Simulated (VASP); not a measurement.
## Ba8Zr8O23 (a cell with a defect): single point with PBEsol

Ba8Zr8O23 (a cell with a defect):

```
Ba Zr O
1.0
     8.36196    0.00000    0.00000
     0.00000    8.36196    0.00000
     0.00000    0.00000    8.36196
Ba Zr O
8 8 23
Cartesian
  8.3588 8.2811 0.0808
  8.3569 8.2753 4.0908
  8.3606 4.2705 0.0859
  8.3591 4.2654 4.0962
  4.1776 8.3016 0.0604
  4.1695 8.3028 4.1186
  4.1859 4.2432 0.0592
  4.1787 4.2448 4.1175
  2.1150 2.0934 2.0869
  1.9555 2.0930 6.2698
  2.0886 6.2729 2.0884
  2.1150 6.2707 6.2707
  6.2406 2.0908 2.0906
  6.4000 2.0910 6.2678
  6.2670 6.2732 2.0887
  6.2407 6.2753 6.2684
  2.2597 2.0973 8.3129
  2.0529 6.2728 8.3594
  2.0489 6.2739 4.1800
  6.0881 2.0860 8.3070
  6.0878 2.0871 4.2261
  6.3004 6.2726 8.3589
  6.3085 6.2727 4.1796
  8.3588 2.0921 2.0924
  8.3588 2.0918 6.2634
  8.3588 6.2732 2.0853
  8.3587 6.2728 6.2722
  4.1777 2.0924 2.0843
  2.2756 2.0976 4.2320
  4.1778 6.2728 2.0907
  4.1777 6.2730 6.2659
  2.0524 0.0026 2.0894
  2.2720 0.0547 6.2750
  2.0497 4.1819 2.0892
  2.2634 4.1356 6.2740
  6.3054 0.0022 2.0889
  6.0924 0.0482 6.2649
  6.3036 4.1815 2.0873
  6.0834 4.1292 6.2651
```

| Property | Result |
| --- | --- |
| Program | VASP 6.6.1 |
| Task | single point |
| Functional | PBEsol |
| Potentials or basis | VASP PAW PBE potentials, release 64 (Ba_sv, Zr_sv, O) |
| Cutoff | 520 eV |
| k mesh | 1 × 1 × 1, shifted |
| Occupations | fermi-dirac, width 0.05 eV |
| Spin | no spin polarisation |

```
Largest force : 0.103 eV/Å
```

Forces in eV/Å, atoms in the order of the input:
```
Ba  -0.001  0.050 -0.050
Ba  -0.005  0.072  0.072
Ba   0.003 -0.073 -0.073
Ba  -0.001 -0.050  0.049
Ba   0.001  0.011 -0.011
Ba   0.033  0.007  0.007
Ba  -0.034 -0.007 -0.006
Ba  -0.003 -0.013  0.011
Zr  -0.010  0.003  0.018
Zr   0.045  0.007  0.003
Zr  -0.007 -0.007 -0.006
Zr  -0.010  0.020  0.001
Zr   0.010 -0.004 -0.016
Zr  -0.047 -0.005 -0.007
Zr   0.002  0.008  0.004
Zr   0.010 -0.021 -0.001
O   -0.015 -0.015 -0.001
O    0.012  0.007  0.005
O    0.012  0.003  0.011
O    0.030  0.015  0.023
O    0.019  0.016  0.005
O   -0.002 -0.002 -0.009
O   -0.013 -0.009 -0.005
O   -0.001 -0.001  0.000
O   -0.003  0.001 -0.003
O   -0.001  0.000  0.001
O    0.000  0.000  0.001
O    0.001  0.000  0.000
O   -0.035 -0.017 -0.022
O   -0.001  0.000 -0.001
O    0.001  0.000  0.000
O    0.009  0.012  0.001
O   -0.034 -0.025 -0.013
O    0.015  0.007  0.006
O   -0.016 -0.003 -0.012
O   -0.009 -0.006 -0.008
O    0.015  0.007  0.015
O   -0.005 -0.010 -0.001
O    0.034  0.022  0.013
```

Levels at points of the mesh, in eV from the Fermi level:
```csv
k point,band 152,band 153,band 154,band 155,band 156,band 157,band 158,band 159,band 160,band 161
"(0.25, 0.25, 0.25)",-1.57,-1.43,-1.43,-1.34,-1.33,1.73,2.62,2.64,2.68,2.89
```

It took 23 min on 1 thread of Oxide Virtual Turin-like Processor, with other jobs on the host, peak memory 0.7 GiB.

Caveat: the cell carries a net charge on a neutralising background, which shifts energy and pressure; the cell is charged against a uniform background, so pressure and absolute levels hang on convention; the PAW data sets were made with another functional, which shifts forces and pressure a little; spin-orbit coupling is left out, which moves the levels of the heavy elements.
